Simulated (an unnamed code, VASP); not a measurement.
Two plane-wave programs on BAs

INCAR

```
SYSTEM = BAs
ALGO = Normal
EDIFF = 1E-6
ENCUT = 500
GGA = PE
GGA_COMPAT = .FALSE.
ISIF = 2
ISMEAR = 0
LASPH = .TRUE.
LCHARG = .FALSE.
LREAL = .FALSE.
LWAVE = .FALSE.
NBANDS = 26
NELM = 120
PREC = Accurate
SIGMA = 0.05
```

File KPOINTS:

```
k-points
0
G
  6 6 6
  0 0 0
```

The input POSCAR:

```
BAs
1.0
    4.8088223222      0.0000000000      0.0000000000
    0.0000000000     -4.8088223222      0.0000000000
    0.0000000000      0.0000000000     -4.8088223222
B As
4 4
Direct
    0.0000000000      0.0000000000      0.0000000000
    0.5000000000      0.5000000000      0.0000000000
    0.5000000000      0.0000000000      0.5000000000
    0.0000000000      0.5000000000      0.5000000000
    0.7500000000      0.7396024439      0.7500000000
    0.2500000000      0.2500000000      0.7500000000
    0.2500000000      0.7500000000      0.2500000000
    0.7500000000      0.2500000000      0.2500000000
```

Input for the unnamed code:

```yaml
crystal:
  lattice:
    - [4.8088223222, 0.0, 0.0]
    - [0.0, -4.8088223222, 0.0]
    - [0.0, 0.0, -4.8088223222]
  atoms:
    - { symbol: B, position: [0.0, 0.0, 0.0] }
    - { symbol: B, position: [0.5, 0.5, 0.0] }
    - { symbol: B, position: [0.5, 0.0, 0.5] }
    - { symbol: B, position: [0.0, 0.5, 0.5] }
    - { symbol: As, position: [0.75, 0.7396024439, 0.75] }
    - { symbol: As, position: [0.25, 0.25, 0.75] }
    - { symbol: As, position: [0.25, 0.75, 0.25] }
    - { symbol: As, position: [0.75, 0.25, 0.25] }
basis:
  ecutwfc: 420
kpoints:
  mp_grid: { grid: [6, 6, 6] }
hamiltonian:
  xc: pbe
scf:
  occupations: { method: gaussian, width: 0.05 }
output:
  forces: true
  stress: true
  eigenvalues: true
```

Alike in both runs: task single point; functional PBE; k mesh 6 × 6 × 6; occupations gaussian, width 0.05 eV; no spin polarisation.

```csv
,VASP,unnamed code
version,VASP 6.6.1,unnamed code
potentials or method,"VASP PAW PBE potentials, release 64 (B, As), cutoff 500 eV","scalar-relativistic, plane waves, PAW"
valence electrons in the cell,32,72
```

|  | VASP | unnamed code | unnamed code less VASP |
| --- | --- | --- | --- |
| gap on the k mesh at the Fermi level (eV) | 1.11 | 1.12 | +0.008 |
| least direct gap on the mesh (eV) | 1.27 | 1.29 | +0.011 |
| pressure (GPa) | 0.7 | 0.1 | -0.60 |
| traceless stress, the component that is largest in VASP (GPa) | 0.49 | 0.47 | -0.022 |
| rms of the force components (eV/Å) | 0.228 | 0.225 | -0.0032 |

Atom by atom the forces differ by 0.003 eV/Å (rms over components). The functional is the same, so the differences come from potentials, cutoffs and numerics. VASP's potentials hold 32 valence electrons a cell and the unnamed code's 72, so a difference there can come from the potentials and not from the codes.

How long it took:

|  | unnamed code | VASP |
| --- | --- | --- |
| wall time | 9.7 s | not given |
| run on | 1 thread | 1 core |
| processor | Intel Xeon 6975P-C (Granite Rapids) | Intel Xeon 8259CL |
| launch command | `dft run input.yaml --threads 1 --pin off --max-ram 2560MiB --backend cpu --events-out ev --progress --plain --runs-dir out` | `mpirun -np 1 vasp_std > vasp.out` |

Each time is that of a single run on a host shared with other jobs, which can slow it. A run may also have computed things that aren't shown. The unnamed code was a development build.
